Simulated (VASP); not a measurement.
# Pd4Pt (P1) in VASP: single point with PBE

Aim: the single point of Pd4Pt with PBE.

All numbers are computed with VASP 6.6.1; they aren't measurements. Logs are shortened: lines on timing, memory, paths and dates and some standing lists are left out, and cuts for length are marked.

## (1) The cell of the first run

The typed cell holds 10 atoms: a = 2.783 Å, b = 4.802 Å, c = 11.640 Å, α = 97.84°, β = 89.99°, γ = 90.02°.

## (2) Single point, PBE

The input, INCAR:

```
PREC = Accurate ; ENCUT = 520
EDIFF = 1E-6 ; ISMEAR = 0
SIGMA = 0.2 ; LREAL = False
LASPH = True ; NELM = 100
ALGO = Fast ; ISIF = 2
LWAVE = False ; LCHARG = False
GGA = PE ; NBANDS = 61
```

The input, KPOINTS:

```
Automatic mesh
0
Gamma
  8 4 2
```

The input, POSCAR:

```
Pd4Pt
1.0
    2.7832654620     -0.0003224060      0.0006500156
   -0.0007999358      4.7909733994     -0.3216109847
   -0.0009270589     -0.8127273482     11.6118235337
Pd Pt
8 2
Direct
    0.5004249882      0.3671211424      0.0991255244
    0.0002537098      0.8670971776      0.0990874926
    1.0001162034      0.1331470770      0.9009242505
    0.4998434933      0.6331729106      0.9008835714
    0.9988353766      0.3994979680      0.7011765874
    0.4992302461      0.8995542588      0.7011855305
    0.5006843307      0.1002559038      0.2987921937
    0.0006622360      0.6002954318      0.2988306907
    0.4999741707      0.4999043551      0.4999989436
   -0.0000247548     -0.0000462252      0.4999952152
```

Potentials or basis: VASP PAW PBE potentials, release 64 (Pd, Pt).

Command:

```sh
$ cat potpaw_PBE.64/Pd/POTCAR potpaw_PBE.64/Pt/POTCAR > POTCAR
$ mpirun -np 1 vasp_std > vasp.out
```

OUTCAR:

```text
PREC = Accurate
   ENCUT = 520
   EDIFF = 1E-6
   ISMEAR = 0
   LREAL = False
   LASPH = True
   NELM = 100
   ISIF = 2
   GGA = PE

 ion  position               nearest neighbor table
   1  0.500  0.367  0.099-   2 2.77   2 2.77   2 2.78   2 2.78   4 2.79   3 2.79   3 2.80   7 2.80
                             8 2.81   8 2.81
   2  0.000  0.867  0.099-   1 2.77   1 2.77   1 2.78   1 2.78   3 2.79   4 2.79   4 2.80   8 2.80
                             7 2.81   7 2.81
   3  0.000  0.133  0.901-   4 2.77   4 2.77   4 2.77   4 2.78   2 2.79   1 2.79   1 2.80   5 2.80
                             6 2.81   6 2.81
   4  0.500  0.633  0.901-   3 2.77   3 2.77   3 2.77   3 2.78   1 2.79   2 2.79   2 2.80   6 2.80
                             5 2.81   5 2.81
   5  0.999  0.399  0.701-   6 2.77   6 2.78   6 2.78   6 2.78   3 2.80   4 2.81   4 2.81  10 2.82
                             9 2.82   9 2.82
   6  0.499  0.900  0.701-   5 2.77   5 2.78   5 2.78   5 2.78   4 2.80   3 2.81   3 2.81   9 2.82
                            10 2.82  10 2.82
   7  0.501  0.100  0.299-   8 2.77   8 2.77   8 2.78   8 2.78   1 2.80   2 2.81   2 2.81   9 2.82
                            10 2.82  10 2.82
   8  0.001  0.600  0.299-   7 2.77   7 2.77   7 2.78   7 2.78   2 2.80   1 2.81   1 2.81  10 2.82
                             9 2.82   9 2.82
   9  0.500  0.500  0.500-  10 2.77  10 2.77  10 2.78  10 2.78   6 2.82   7 2.82   5 2.82   8 2.82
                             8 2.82   5 2.82
  10  1.000  1.000  0.500-   9 2.77   9 2.77   9 2.78   9 2.78   5 2.82   8 2.82   6 2.82   7 2.82
                             7 2.82   6 2.82

  LATTYP: Found a triclinic cell.
 ALAT       =     5.5493663862
 B/A-ratio  =     0.5015465484
 C/A-ratio  =     2.1571117303
 COS(alpha) =     0.0000375035
 COS(beta)  =     0.2322751249
 COS(gamma) =     0.5012888577

  Lattice vectors:

 A1 = (  -2.7824655262,  -4.7906509934,   0.3209609691)
 A2 = (  -2.7832654620,   0.0003224060,  -0.0006500156)
 A3 = (   0.0017269947,  -3.9782460512, -11.2902125490)

Analysis of symmetry for initial positions (statically):
=====================================================================
 Subroutine PRICEL returns:
 Original cell was already a primitive cell.

 Routine SETGRP: Setting up the symmetry group for a
 triclinic supercell.

 Subroutine GETGRP returns: Found  1 space group operations
 (whereof  1 operations were pure point group operations)
 out of a pool of  2 trial point group operations.

The static configuration has the point symmetry C_1 .

Analysis of symmetry for dynamics (positions and initial velocities):
=====================================================================
 Subroutine PRICEL returns:
 Original cell was already a primitive cell.

 Routine SETGRP: Setting up the symmetry group for a
 triclinic supercell.

 Subroutine GETGRP returns: Found  1 space group operations
 (whereof  1 operations were pure point group operations)
 out of a pool of  2 trial point group operations.

The dynamic configuration has the point symmetry C_1 .

 Subroutine INISYM returns: Found  1 space group operations
 (whereof  1 operations are pure point group operations),
 and found     1 'primitive' translations

----------------------------------------------------------------------------------------

                                     Primitive cell

  volume of cell :     154.1110

  direct lattice vectors                    reciprocal lattice vectors
     2.783265462 -0.000322406  0.000650016     0.359290198  0.000062208  0.000033039
    -0.000799936  4.790973399 -0.321610985     0.000020864  0.209711165  0.014677972
    -0.000927059 -0.812727348 11.611823534    -0.000019535  0.005808336  0.086525650

  length of vectors
     2.783265557  4.801755968 11.640230770     0.359290205  0.210224204  0.086720385

  position of ions in fractional coordinates (direct lattice)
     0.500424988  0.367121142  0.099125524
     0.000253710  0.867097178  0.099087493
     0.000116203  0.133147077  0.900924250
     0.499843493  0.633172911  0.900883571
     0.998835377  0.399497968  0.701176587
     0.499230246  0.899554259  0.701185530
     0.500684331  0.100255904  0.298792194
     0.000662236  0.600295432  0.298830691
     0.499974171  0.499904355  0.499998944
     0.999975245  0.999953775  0.499995215

  ion indices of the primitive-cell ions
   primitive index   ion index
                 1           1
                 2           2
                 3           3
                 4           4
                 5           5
                 6           6
                 7           7
                 8           8
                 9           9
                10          10

----------------------------------------------------------------------------------------

 KPOINTS: Automatic mesh

Automatic generation of k-mesh.
 Grid dimensions read from file:
 generate k-points for:    8    4    2

 Generating k-lattice:

  Cartesian coordinates                     Fractional coordinates (reciprocal lattice)
     0.044911275  0.000007776  0.000004130     0.125000000 -0.000000000  0.000000000
     0.000005216  0.052427791  0.003669493     0.000000000  0.250000000  0.000000000
    -0.000009767  0.002904168  0.043262825     0.000000000  0.000000000  0.500000000

  Length of vectors
     0.044911276  0.052556051  0.043360193

  Shift w.r.t. Gamma in fractional coordinates (k-lattice)
     0.000000000  0.000000000  0.000000000

 Subroutine IBZKPT returns following result:
 ===========================================

 Found     36 irreducible k-points:

 Following reciprocal coordinates:
            Coordinates               Weight
  0.000000  0.000000  0.000000      1.000000
  0.125000  0.000000  0.000000      2.000000
  0.250000  0.000000  0.000000      2.000000
  0.375000  0.000000  0.000000      2.000000
  0.500000  0.000000  0.000000      1.000000
  0.000000  0.250000  0.000000      2.000000
[... 16 lines left out ...]
  0.500000  0.000000  0.500000      1.000000
  0.000000  0.250000  0.500000      2.000000
 [... further k-points ...]
   k-points           NKPTS =     36   k-points in BZ     NKDIM =     36   number of bands    NBANDS=     61
   number of dos      NEDOS =    301   number of ions     NIONS =     10
   total plane-waves  NPLWV =  77760
   dimension x,y,z NGX =    24 NGY =   36 NGZ =   90
   dimension x,y,z NGXF=    48 NGYF=   72 NGZF=  180
   ions per type =               8   2
   NGX,Y,Z   is equivalent  to a cutoff of  14.34, 12.46, 12.85 a.u.
   NGXF,Y,Z  is equivalent  to a cutoff of  28.67, 24.93, 25.71 a.u.
 SYSTEM =  unknown system
   PREC   = accura    normal or accurate (medium, high low for compatibility)
   ISTART =      0    job   : 0-new  1-cont  2-samecut
   ICHARG =      2    charge: 1-file 2-atom 10-const
   ISPIN  =      1    spin polarized calculation?
   LNONCOLLINEAR =      F non collinear calculations
   LSORBIT =      F    spin-orbit coupling
   LASPH  =      T    aspherical Exc in radial PAW
   ENCUT  =  520.0 eV  38.22 Ry    6.18 a.u.   5.18  8.93 21.64*2*pi/ulx,y,z
   NELM   =    100;   NELMIN=  2; NELMDL= -5     # of ELM steps
   EDIFF  = 0.1E-05   stopping-criterion for ELM
   LREAL  =      F    real-space projection
   EDIFFG = 0.1E-04   stopping-criterion for IOM
   NSW    =      0    number of steps for IOM
   IBRION =     -1    ionic relax: 0-MD 1-quasi-New 2-CG
   NFREE  =      0    steps in history (QN), initial steepest desc. (CG)
   ISIF   =      2    stress and relaxation
   ISYM   =      2    0-nonsym 1-usesym 2-fastsym
   POTIM  = 0.5000    time-step for ionic-motion
   TEBEG  =    0.0;   TEEND  =   0.0 temperature during run
   PSTRESS=    0.0 pullay stress
   NELECT =     100.0000    total number of electrons
   NUPDOWN=      -1.0000    fix difference up-down
   EMIN   =  10.00;   EMAX   =-10.00  energy-range for DOS
   EFERMI =   0.00;   METHOD = LEGACY
   ISMEAR =     0;   SIGMA  =   0.20  broadening in eV -4-tet -1-fermi 0-gaus
   EFERMI_NEDOS =   21; number of points for ismear=-14 and -15
   IALGO  =     68    algorithm
   IMIX   =      4    mixing-type and parameters
     AMIX     =   0.40;   BMIX     =  1.00
     AMIX_MAG =   1.60;   BMIX_MAG =  1.00
  volume/ion in A,a.u.               =      15.41       104.00
  Fermi-wavevector in a.u.,A,eV,Ry     =   1.417306  2.678320 27.330793  2.008757
  Thomas-Fermi vector in A             =   2.538550
   LORBIT       =      0    0 simple, 1 ext, 2 COOP (PROOUT), +10 PAW based schemes
   GGA     = PE    functional components
   LHFCALC =     F    Hartree Fock is set to
   AEXX    =    0.0000 exact exchange contribution
   IVDW    =     0    specifies the selected vdW correction
   LEPSILON=     F    determine dielectric tensor
   LRPA    =     F    only Hartree local field effects (RPA)
 non-spin polarized calculation
 RMM-DIIS sequential band-by-band and
 Gauss-broadening in eV      SIGMA  =   0.20
  energy-cutoff  :      520.00
  volume of cell :      154.11
 maximum number of plane-waves:      4180
 NGX is ok and might be reduce to    24

 number of electron     100.0000021 magnetization

 Free energy of the ion-electron system (eV)
  ---------------------------------------------------
  ext. energy  EPLUGINS =         0.00000000
  ---------------------------------------------------
  free energy    TOTEN  =       -54.12800557 eV

  energy without entropy =      -53.70285899  energy(sigma->0) =      -53.91543228

 E-fermi :   9.4267     XC(G=0): -13.0052

 val. band max:        9.4258306696   @ k =   0.3750   0.5000   0.0000
 cond. band min:       9.4268409681   @ k =  -0.2500   0.2500   0.5000
 fundamental gap:      0.0010102985
 Fermi energy:         9.4267384979

 k-point     1 :       0.0000    0.0000    0.0000
  band No.  band energies     occupation
      1       1.1997      2.00000
      2       3.0276      2.00000
      3       3.3446      2.00000
      4       3.6567      2.00000
      5       4.0471      2.00000
      6       4.0505      2.00000
[... 1525 lines left out ...]
     60      15.5508      0.00000
     61      15.9920      0.00000

 [... further k-points ...]

------------------------ aborting loop because EDIFF is reached ----------------------------------------

  FORCE on cell =-STRESS in cart. coord.  units (eV):
  Direction    XX          YY          ZZ          XY          YZ          ZX
  --------------------------------------------------------------------------------------
  -------------------------------------------------------------------------------------
  Total       -0.1940616     -0.2756499     -0.4685474      0.0033369     -0.0628768     -0.0023709
  in kB       -2.0175141     -2.8657279     -4.8711399      0.0346917     -0.6536834     -0.0246488
  external PRESSURE =      -3.2514606 kB  Pullay stress =       0.0000000 kB

 VOLUME and BASIS-vectors are now :
 -----------------------------------------------------------------------------
  energy-cutoff  :      520.00
  volume of cell :      154.11
      direct lattice vectors                 reciprocal lattice vectors
     2.783265462 -0.000322406  0.000650016     0.359290198  0.000062208  0.000033039
    -0.000799936  4.790973399 -0.321610985     0.000020864  0.209711165  0.014677972
    -0.000927059 -0.812727348 11.611823534    -0.000019535  0.005808336  0.086525650

 POSITION                                       TOTAL-FORCE (eV/Angst)
 -----------------------------------------------------------------------------------
      1.39243      1.67814      1.03328        -0.001375      0.000649     -0.007819
     -0.00008      4.07371      0.87172         0.001105     -0.000180     -0.005401
     -0.00062     -0.09430     10.41855        -0.002654      0.000190      0.004471
      1.38986      2.30118     10.25759         0.000900     -0.003627      0.007193
      2.77905      1.34380      8.01411         0.005247      0.011300     -0.008864
      1.38812      3.73971      7.85306        -0.000825      0.008164     -0.009699
      1.39318      0.23733      3.43760        -0.001186     -0.007587      0.011165
      0.00109      2.63313      3.27691        -0.000377     -0.008731      0.009115
      1.39070      1.98850      5.64545        -0.000915      0.001927     -0.000035
      2.78193      4.38407      5.48491         0.000082     -0.002105     -0.000125
 -----------------------------------------------------------------------------------
    total drift:                               -0.000004     -0.000017     -0.000010

  FREE ENERGIE OF THE ION-ELECTRON SYSTEM (eV)
  ---------------------------------------------------
  free  energy   TOTEN  =       -54.1280055729 eV

  energy  without entropy=      -53.7028589875  energy(sigma->0) =      -53.91543228
```

Run time: 4.5 min. Hardware: 1 thread of Intel Xeon 6975P-C (Granite Rapids), shared host; peak memory 0.43 GiB.

What came out:

```yaml
Free_energy: -54.1280 eV
Pressure: -0.3 GPa
Largest_force: 0.015 eV/Å
Band_gap_on_the_k_mesh: zero (bands 50 and 51 overlap by 0.84 eV)
```

Forces in eV/Å, atoms in the order of the input:
```
Pd  -0.001  0.001 -0.008
Pd   0.001  0.000 -0.005
Pd  -0.003  0.000  0.004
Pd   0.001 -0.004  0.007
Pd   0.005  0.011 -0.009
Pd  -0.001  0.008 -0.010
Pd  -0.001 -0.008  0.011
Pd   0.000 -0.009  0.009
Pt  -0.001  0.002  0.000
Pt   0.000 -0.002  0.000
```

Levels at points of the mesh, in eV from the Fermi level:
| k point | band 46 | band 47 | band 48 | band 49 | band 50 | band 51 | band 52 | band 53 | band 54 | band 55 |
| --- | --- | --- | --- | --- | --- | --- | --- | --- | --- | --- |
| (0.00, 0.00, 0.00) | -0.29 | -0.28 | -0.27 | -0.06 | -0.03 | 0.01 | 0.06 | 0.13 | 0.17 | 0.45 |
| (0.50, 0.00, 0.00) | -0.06 | 0.11 | 0.11 | 0.15 | 0.15 | 2.15 | 2.15 | 2.79 | 2.79 | 2.87 |
| (0.00, 0.50, 0.00) | -1.22 | -0.81 | -0.81 | -0.77 | -0.77 | -0.40 | -0.40 | -0.13 | -0.13 | -0.05 |
| (0.50, 0.50, 0.00) | 0.08 | 0.14 | 0.14 | 0.43 | 0.43 | 1.34 | 1.35 | 2.07 | 2.08 | 3.29 |
| (0.00, 0.00, 0.50) | -0.33 | -0.14 | -0.12 | -0.02 | 0.00 | 0.05 | 0.08 | 0.15 | 0.45 | 0.68 |
| (0.50, 0.00, 0.50) | -0.08 | 0.04 | 0.04 | 0.22 | 0.22 | 2.21 | 2.21 | 2.31 | 2.31 | 4.20 |
| (0.00, 0.50, 0.50) | -1.29 | -1.01 | -1.01 | -0.86 | -0.86 | -0.38 | -0.38 | -0.06 | -0.06 | 0.52 |
| (0.50, 0.50, 0.50) | 0.14 | 0.16 | 0.16 | 0.44 | 0.44 | 1.57 | 1.57 | 2.22 | 2.22 | 2.91 |

Caveat: spin-orbit coupling is left out, which moves the levels of the heavy elements.
